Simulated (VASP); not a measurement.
# In15GaAg16S32 (P1) in VASP: single point with HSE06

Aim: the single point of In15GaAg16S32 with HSE06.

All numbers are computed with VASP 6.6.1; they aren't measurements. Logs are shortened: lines on timing, memory, paths and dates and some standing lists are left out, and cuts for length are marked.

## Step 1: The cell of the first run

The typed cell holds 64 atoms: a = 11.584 Å, b = 11.584 Å, c = 11.286 Å, α = 90.00°, β = 90.00°, γ = 90.00°.

## Step 2: Single point, HSE06

POSCAR

```
In15GaAg16S32
1.0
   11.5837060000     -0.0001520000     -0.0001240000
   -0.0001520000     11.5836240000     -0.0001240000
   -0.0001170000     -0.0001170000     11.2862520000
Ag In S Ga
16 15 32 1
Direct
    0.9966460000      0.0029230000      0.9960340000
    0.0033330000      0.4987240000      0.9951050000
    0.5002190000      0.0005690000      0.0024210000
    0.4990340000      0.5017690000      0.0020730000
    0.0007170000      0.2497870000      0.2509260000
    0.0015220000      0.7497970000      0.2543120000
    0.5009530000      0.2504080000      0.2473140000
    0.5008980000      0.7496990000      0.2509160000
    0.2488910000      0.0031030000      0.7487600000
    0.2473980000      0.4979280000      0.7531670000
    0.7541790000      0.0018850000      0.7535000000
    0.7527160000      0.4968060000      0.7488550000
    0.2480100000      0.2480100000      0.5059540000
    0.2502520000      0.7517300000      0.4996450000
    0.7514990000      0.2548510000      0.5060430000
    0.7492090000      0.7505680000      0.4994370000
    0.9979870000      0.0045370000      0.5027010000
    0.0018780000      0.4964140000      0.5027110000
    0.5001200000      0.0015590000      0.4989790000
    0.4996350000      0.4995310000      0.4990550000
    0.2493670000      0.0013340000      0.2497590000
    0.2491990000      0.4990340000      0.2483110000
    0.7514540000      0.0009280000      0.2484300000
    0.7513930000      0.4989690000      0.2498150000
    0.2455900000      0.2487370000      0.9951350000
    0.2488330000      0.7506900000      0.9991560000
    0.7537460000      0.2524730000      0.9955800000
    0.7509570000      0.7502400000      0.9992130000
    0.0001470000      0.7501320000      0.7484570000
    0.5003090000      0.2499400000      0.7496080000
    0.5003380000      0.7501460000      0.7491040000
    0.1250110000      0.1238220000      0.1229870000
    0.1252340000      0.6240750000      0.1232310000
    0.6303610000      0.1261840000      0.1209130000
    0.6281150000      0.6244970000      0.1247080000
    0.1141330000      0.1319860000      0.6335470000
    0.1237700000      0.6247260000      0.6244680000
    0.6234380000      0.1242210000      0.6256700000
    0.6232480000      0.6232890000      0.6246910000
    0.3694070000      0.3727560000      0.1212100000
    0.3718000000      0.8743940000      0.1254740000
    0.8749940000      0.3754350000      0.1235720000
    0.8746780000      0.8745870000      0.1242920000
    0.3736650000      0.1249100000      0.3749480000
    0.3737000000      0.6220140000      0.3738670000
    0.8727240000      0.1251150000      0.3756380000
    0.8755900000      0.6197320000      0.3777430000
    0.1258170000      0.3751560000      0.3748350000
    0.1232430000      0.8806950000      0.3770390000
    0.6251310000      0.3755440000      0.3743860000
    0.6247260000      0.8781810000      0.3730620000
    0.1160460000      0.3638900000      0.8648300000
    0.1240510000      0.8735050000      0.8734300000
    0.6235410000      0.3739180000      0.8747850000
    0.6251600000      0.8734990000      0.8745330000
    0.3765840000      0.3749650000      0.6252140000
    0.3766830000      0.8759490000      0.6241080000
    0.8856980000      0.3674210000      0.6330240000
    0.8760170000      0.8744900000      0.6237650000
    0.3750870000      0.1263560000      0.8742390000
    0.3734230000      0.6268340000      0.8735970000
    0.8821760000      0.1358090000      0.8653350000
    0.8746220000      0.6266970000      0.8728020000
    0.9996770000      0.2495660000      0.7487690000
```

INCAR.step1

```
SYSTEM = In15GaAg16S32
PREC = Accurate ; ENCUT = 520
EDIFF = 1E-5 ; ISMEAR = -1
SIGMA = 0.05 ; LREAL = Auto
LASPH = .TRUE. ; NELM = 80
ALGO = Normal ; ISIF = 2
LWAVE = .TRUE. ; GGA = PE
NBANDS = 326 ; LUSENCCL = .FALSE.
```

INCAR.step2

```
SYSTEM = In15GaAg16S32
PREC = Accurate ; ENCUT = 520
EDIFF = 1E-6 ; ISMEAR = -1
SIGMA = 0.05 ; LREAL = Auto
LASPH = .TRUE. ; NELM = 80
ALGO = Normal ; ISIF = 2
LWAVE = .FALSE. ; LCHARG = .TRUE.
GGA = PE ; LHFCALC = .TRUE.
HFSCREEN = 0.2079 ; PRECFOCK = Fast
LELF = .TRUE. ; LVHAR = .TRUE.
ISTART = 1 ; NBANDS = 326
LUSENCCL = .FALSE.
```

KPOINTS

```
regular mesh
0
G
  1 1 1
  0 0 0
```

Potentials or basis: VASP PAW PBE potentials, release 64 (Ag, In_d, S, Ga_d).

On the command line:

```bash
$ cat potpaw_PBE.64/Ag/POTCAR potpaw_PBE.64/In_d/POTCAR potpaw_PBE.64/S/POTCAR potpaw_PBE.64/Ga_d/POTCAR > POTCAR
$ cp INCAR.step1 INCAR
$ mpirun -np 1 vasp_gam > vasp.out
$ cp INCAR.step2 INCAR
$ mpirun -np 1 vasp_gam > vasp.out
```

OUTCAR:

```text
SYSTEM = In15GaAg16S32
   PREC = Accurate
   ENCUT = 520
   EDIFF = 1E-6
   ISMEAR = -1
   LREAL = Auto
   LASPH = .TRUE.
   NELM = 80
   ISIF = 2
   GGA = PE
   LHFCALC = .TRUE.
   HFSCREEN = 0.2079
   PRECFOCK = Fast
   ISTART = 1

 ion  position               nearest neighbor table
   1  0.997  0.003  0.996-  32 2.49  43 2.51  62 2.51  53 2.52
   2  0.003  0.499  0.995-  33 2.49  52 2.51  63 2.52  42 2.52
   3  0.500  0.001  0.002-  34 2.49  41 2.51  60 2.51  55 2.52
   4  0.499  0.502  0.002-  35 2.48  40 2.51  61 2.51  54 2.52
   5  0.001  0.250  0.251-  48 2.48  46 2.50  32 2.51  42 2.51
   6  0.002  0.750  0.254-  49 2.49  47 2.52  33 2.52  43 2.53
[... 56 lines left out ...]
  63  0.875  0.627  0.873-  29 2.48  28 2.48  12 2.49   2 2.52
  64  1.000  0.250  0.749-  52 2.30  36 2.30  58 2.31  62 2.31

  LATTYP: Found a simple monoclinic cell.
 ALAT       =    16.1730404844
 B/A-ratio  =     0.7162304461
 C/A-ratio  =     1.5687504353
 COS(beta)  =    -0.9478857311

  Lattice vectors:

 A1 = ( -11.5838230000,   0.0000350000,  11.2863760000)
 A2 = (  -0.0001520000,  11.5836240000,  -0.0001240000)
 A3 = (  11.5839400000,   0.0000820000, -22.5726280000)

Analysis of symmetry for initial positions (statically):
=====================================================================
 Subroutine PRICEL returns:
 Original cell was already a primitive cell.

 Routine SETGRP: Setting up the symmetry group for a
 simple monoclinic supercell.

 Subroutine GETGRP returns: Found  1 space group operations
 (whereof  1 operations were pure point group operations)
 out of a pool of  4 trial point group operations.

The static configuration has the point symmetry C_1 .

Analysis of symmetry for dynamics (positions and initial velocities):
=====================================================================
 Subroutine PRICEL returns:
 Original cell was already a primitive cell.

 Routine SETGRP: Setting up the symmetry group for a
 simple monoclinic supercell.

 Subroutine GETGRP returns: Found  1 space group operations
 (whereof  1 operations were pure point group operations)
 out of a pool of  4 trial point group operations.

The dynamic configuration has the point symmetry C_1 .

 Subroutine INISYM returns: Found  1 space group operations
 (whereof  1 operations are pure point group operations),
 and found     1 'primitive' translations

----------------------------------------------------------------------------------------

                                     Primitive cell

  volume of cell :    1514.4039

  direct lattice vectors                    reciprocal lattice vectors
    11.583706000 -0.000152000 -0.000124000     0.086328158  0.000001133  0.000000895
    -0.000152000 11.583624000 -0.000124000     0.000001133  0.086328769  0.000000895
    -0.000117000 -0.000117000 11.286252000     0.000000948  0.000000948  0.088603373

  length of vectors
    11.583706002 11.583624002 11.286252001     0.086328158  0.086328769  0.088603373

  position of ions in fractional coordinates (direct lattice)
     0.996646000  0.002923000  0.996034000
     0.003333000  0.498724000  0.995105000
     0.500219000  0.000569000  0.002421000
     0.499034000  0.501769000  0.002073000
     0.000717000  0.249787000  0.250926000
     0.001522000  0.749797000  0.254312000
[... 56 lines left out ...]
     0.874622000  0.626697000  0.872802000
     0.999677000  0.249566000  0.748769000

  ion indices of the primitive-cell ions
   primitive index   ion index
                 1           1
                 2           2
                 3           3
                 4           4
                 5           5
                 6           6
[... 56 lines left out ...]
                63          63
                64          64

----------------------------------------------------------------------------------------

 KPOINTS: regular mesh

Automatic generation of k-mesh.
 Grid dimensions read from file:
 generate k-points for:    1    1    1

 Generating k-lattice:

  Cartesian coordinates                     Fractional coordinates (reciprocal lattice)
     0.086328158  0.000001133  0.000000895     1.000000000  0.000000000  0.000000000
     0.000001133  0.086328769  0.000000895     0.000000000  1.000000000  0.000000000
     0.000000948  0.000000948  0.088603373    -0.000000000 -0.000000000  1.000000000

  Length of vectors
     0.086328158  0.086328769  0.088603373

  Shift w.r.t. Gamma in fractional coordinates (k-lattice)
     0.000000000  0.000000000  0.000000000

 Subroutine IBZKPT returns following result:
 ===========================================

 Found      1 irreducible k-points:

 Following reciprocal coordinates:
            Coordinates               Weight
  0.000000  0.000000  0.000000      1.000000
   k-points           NKPTS =      1   k-points in BZ     NKDIM =      1   number of bands    NBANDS=    326
   number of dos      NEDOS =    301   number of ions     NIONS =     64
   total plane-waves  NPLWV = 680400
   dimension x,y,z NGX =    90 NGY =   90 NGZ =   84
   dimension x,y,z NGXF=   180 NGYF=  180 NGZF=  168
   ions per type =              16  15  32   1
   NGX,Y,Z   is equivalent  to a cutoff of  12.92, 12.92, 12.37 a.u.
   NGXF,Y,Z  is equivalent  to a cutoff of  25.83, 25.83, 24.75 a.u.
 SYSTEM =  In15GaAg16S32
   PREC   = accura    normal or accurate (medium, high low for compatibility)
   ISTART =      1    job   : 0-new  1-cont  2-samecut
   ICHARG =      0    charge: 1-file 2-atom 10-const
   ISPIN  =      1    spin polarized calculation?
   LNONCOLLINEAR =      F non collinear calculations
   LSORBIT =      F    spin-orbit coupling
   LASPH  =      T    aspherical Exc in radial PAW
   ENCUT  =  520.0 eV  38.22 Ry    6.18 a.u.  21.54 21.54 20.98*2*pi/ulx,y,z
   NELM   =     80;   NELMIN=  2; NELMDL=  0     # of ELM steps
   EDIFF  = 0.1E-05   stopping-criterion for ELM
   LREAL  =      T    real-space projection
   EDIFFG = 0.1E-04   stopping-criterion for IOM
   NSW    =      0    number of steps for IOM
   IBRION =     -1    ionic relax: 0-MD 1-quasi-New 2-CG
   NFREE  =      0    steps in history (QN), initial steepest desc. (CG)
   ISIF   =      2    stress and relaxation
   ISYM   =      3    0-nonsym 1-usesym 2-fastsym
   POTIM  = 0.5000    time-step for ionic-motion
   TEBEG  =    0.0;   TEEND  =   0.0 temperature during run
   PSTRESS=    0.0 pullay stress
   NELECT =     576.0000    total number of electrons
   NUPDOWN=      -1.0000    fix difference up-down
   EMIN   =  10.00;   EMAX   =-10.00  energy-range for DOS
   EFERMI =   0.00;   METHOD = LEGACY
   ISMEAR =    -1;   SIGMA  =   0.05  broadening in eV -4-tet -1-fermi 0-gaus
   EFERMI_NEDOS =   21; number of points for ismear=-14 and -15
   IALGO  =     38    algorithm
   IMIX   =      1    mixing-type and parameters
     AMIX     =   0.40;   BMIX     =  1.00
     AMIX_MAG =   1.60;   BMIX_MAG =  1.00
  volume/ion in A,a.u.               =      23.66       159.68
  Fermi-wavevector in a.u.,A,eV,Ry     =   1.186138  2.241475 19.142343  1.406922
  Thomas-Fermi vector in A             =   2.322317
   LORBIT       =      0    0 simple, 1 ext, 2 COOP (PROOUT), +10 PAW based schemes
   GGA     = PE    functional components
   LHFCALC =     T    Hartree Fock is set to
   PRECFOCK=fast      Normal, Fast or Accurate (Low or Medium for compatibility)
   ENCUT4O =  -1.0   cutoff for four orbital integrals eV
   NKREDX  =     1    reduce k-point grid by
   NKREDY  =     1    reduce k-point grid by
   NKREDZ  =     1    reduce k-point grid by
   AEXX    =    0.2500 exact exchange contribution
   HFSCREEN=    0.2079 screening length (either q_TF or 0.3 A-1)
   HFSCREENC=   0.2079 screening length for correlation (either q_TF or 0.3 A-1)
   ENCUTFOCK=  -1.0 apply spherical cutoff to Coloumb kernel
   IVDW    =     0    specifies the selected vdW correction
   LEPSILON=     F    determine dielectric tensor
   LRPA    =     F    only Hartree local field effects (RPA)
 non-spin polarized calculation
  energy-cutoff  :      520.00
  volume of cell :     1514.40
 maximum number of plane-waves:     20373
 NGX is ok and might be reduce to    90
  NGX = 48; NGY = 48; NGZ = 42

 number of electron     575.9999973 magnetization

 Free energy of the ion-electron system (eV)
  ---------------------------------------------------
  ext. energy  EPLUGINS =         0.00000000
  ---------------------------------------------------
  free energy    TOTEN  =      -293.26277498 eV

  energy without entropy =     -293.26277370  energy(sigma->0) =     -293.26277434

 E-fermi :   4.5940     XC(G=0):  -7.7820

 val. band max:        3.8530162637   @ k =   0.0000   0.0000   0.0000
 cond. band min:       5.3303668258   @ k =   0.0000   0.0000   0.0000
 fundamental gap:      1.4773505621
 Fermi energy:         4.5939663236

 k-point     1 :       0.0000    0.0000    0.0000
  band No.  band energies     occupation
      1     -13.4935      2.00000
      2     -13.4832      2.00000
      3     -13.4812      2.00000
      4     -13.3314      2.00000
      5     -13.3227      2.00000
      6     -12.5069      2.00000
[... 292 lines left out ...]
    299       7.5859      0.00000
    300       7.5932      0.00000
 [bands above 300 left out]

------------------------ aborting loop because EDIFF is reached ----------------------------------------

  FORCE on cell =-STRESS in cart. coord.  units (eV):
  Direction    XX          YY          ZZ          XY          YZ          ZX
  --------------------------------------------------------------------------------------
  -------------------------------------------------------------------------------------
  Total       19.1377243     19.1604693     18.1485049      1.5719054      1.4567879      1.4126842
  in kB       20.2469287     20.2709920     19.2003751      1.6630116      1.5412219      1.4945621
  external PRESSURE =      19.9060986 kB  Pullay stress =       0.0000000 kB

 VOLUME and BASIS-vectors are now :
 -----------------------------------------------------------------------------
  energy-cutoff  :      520.00
  volume of cell :     1514.40
      direct lattice vectors                 reciprocal lattice vectors
    11.583706000 -0.000152000 -0.000124000     0.086328158  0.000001133  0.000000895
    -0.000152000 11.583624000 -0.000124000     0.000001133  0.086328769  0.000000895
    -0.000117000 -0.000117000 11.286252000     0.000000948  0.000000948  0.088603373

 POSITION                                       TOTAL-FORCE (eV/Angst)
 -----------------------------------------------------------------------------------
     11.54474      0.03359     11.24137        -0.056974     -0.036829     -0.049830
      0.03842      5.77691     11.23094        -0.022009     -0.032968     -0.047030
      5.79439      0.00651      0.02726        -0.041068     -0.039092     -0.034680
      5.78059      5.81223      0.02327        -0.038697     -0.032890     -0.034342
      0.00824      2.89341      2.83198        -0.038302     -0.037492     -0.038626
      0.01749      8.68534      2.87014        -0.044273     -0.042761     -0.034749
[... 56 lines left out ...]
     10.13117      7.25919      9.85048         0.033853      0.534553      0.056456
     11.57984      2.89064      8.45064        -0.029800     -0.015924     -0.005192
 -----------------------------------------------------------------------------------
    total drift:                                0.022419     -0.014132     -0.059814

  FREE ENERGIE OF THE ION-ELECTRON SYSTEM (eV)
  ---------------------------------------------------
  free  energy   TOTEN  =      -293.2627749816 eV

  energy  without entropy=     -293.2627737043  energy(sigma->0) =     -293.26277434
```

It took 6.6 min on 1 × NVIDIA H100 80GB with 1 thread of Intel Xeon 8481C, shared host; peak memory 1.8 GiB.

What came out:

```yaml
Free_energy: -293.2628 eV
Pressure: 2.0 GPa
Largest_force: 0.543 eV/Å
Band_gap_on_the_k_mesh: 1.48 eV
```

Forces in eV/Å, atoms in the order of the input:
```
Ag  -0.057 -0.037 -0.050
Ag  -0.022 -0.033 -0.047
Ag  -0.041 -0.039 -0.035
Ag  -0.039 -0.033 -0.034
Ag  -0.038 -0.037 -0.039
Ag  -0.044 -0.043 -0.035
Ag  -0.038 -0.045 -0.047
Ag  -0.039 -0.041 -0.040
Ag  -0.039 -0.035 -0.061
Ag  -0.038 -0.040 -0.019
Ag  -0.032 -0.035 -0.026
Ag  -0.035 -0.036 -0.058
Ag  -0.040 -0.054 -0.032
Ag  -0.036 -0.034 -0.045
Ag  -0.036 -0.021 -0.031
Ag  -0.043 -0.033 -0.047
In  -0.044 -0.045 -0.012
In   0.002 -0.025 -0.021
In  -0.015 -0.042 -0.004
In  -0.039 -0.041 -0.001
In  -0.039 -0.004 -0.021
In  -0.040 -0.021 -0.021
In  -0.028 -0.019 -0.014
In  -0.004 -0.033 -0.016
In  -0.024 -0.040 -0.011
In  -0.013 -0.039 -0.022
In  -0.026 -0.019 -0.018
In  -0.030 -0.037 -0.014
In  -0.023 -0.010 -0.026
In  -0.035 -0.019 -0.022
In  -0.030 -0.026 -0.024
S    0.526  0.037  0.046
S    0.516  0.049  0.052
S    0.537  0.054  0.040
S    0.528  0.045  0.044
S   -0.463  0.020  0.018
S   -0.454  0.020  0.007
S   -0.459  0.009  0.003
S   -0.460  0.025  0.018
S   -0.475  0.028  0.004
S   -0.470  0.020  0.011
S   -0.464  0.027  0.014
S   -0.452  0.016  0.016
S    0.022 -0.450  0.008
S    0.017 -0.468  0.007
S    0.010 -0.460  0.017
S    0.026 -0.472  0.017
S    0.053  0.519  0.046
S    0.044  0.538  0.052
S    0.042  0.519  0.040
S    0.052  0.534  0.046
S    0.030 -0.447  0.017
S    0.026 -0.465  0.023
S    0.025 -0.454  0.012
S    0.010 -0.469  0.008
S    0.531  0.051  0.032
S    0.526  0.043  0.050
S    0.515  0.020  0.052
S    0.516  0.054  0.044
S    0.040  0.510  0.040
S    0.054  0.528  0.042
S    0.054  0.518  0.015
S    0.034  0.535  0.056
Ga  -0.030 -0.016 -0.005
```

Caveat: the k points lie up to 0.56 Å⁻¹ apart; the PAW data sets were made with another functional, which shifts forces and pressure a little; spin-orbit coupling is left out, which moves the levels of the heavy elements.
